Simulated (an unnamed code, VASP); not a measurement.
RbCl: VASP beside the unnamed code

```
Rb Cl
1.0
     0.00000    3.22975    3.22975
     3.22975    0.00000    3.22975
     3.22975    3.22975    0.00000
Rb Cl
1 1
Direct
  0.00000 0.00000 0.00000
  0.50000 0.50000 0.50000
```

Change from the starting cell: volume scaled by 0.96.

Alike in both runs: task single point; functional PBEsol; k mesh 7 × 7 × 7; occupations fermi-dirac, width 0.05 eV; no spin polarisation.

|  | VASP | unnamed code |
| --- | --- | --- |
| version | VASP 6.6.1 | unnamed code |
| potentials or method | VASP PAW PBE potentials, release 64 (Rb_sv, Cl), cutoff 500 eV | all-electron LAPW, scalar-relativistic |

```tsv
	VASP	unnamed code	unnamed code less VASP
gap on the k mesh at the Fermi level (eV)	5.01	5.01	+0.005
least direct gap on the mesh (eV)	5.01	5.01	+0.005
pressure (GPa)	0.7	0.7	-0.02
```

VASP's potentials were made for PBE, not for PBEsol. The unnamed code ran all-electron here, and VASP with PAW potentials.

Cost of the runs:

|  | VASP | unnamed code |
| --- | --- | --- |
| wall time | not given | 4.4 s |
| run on | 1 core | 1 thread |
| processor | AMD EPYC 9R45 (Zen 5) | Arm Neoverse V2 |
| launch command | `mpirun -np 1 vasp_std > vasp.out` | `dft run input.yaml --threads 1 --pin off --max-ram 3072MiB --backend cpu --events-out ev --progress --plain --runs-dir out` |

Each time is that of a single run on a host shared with other jobs, which can slow it. A run may also have computed things that aren't shown. The unnamed code was a development build.
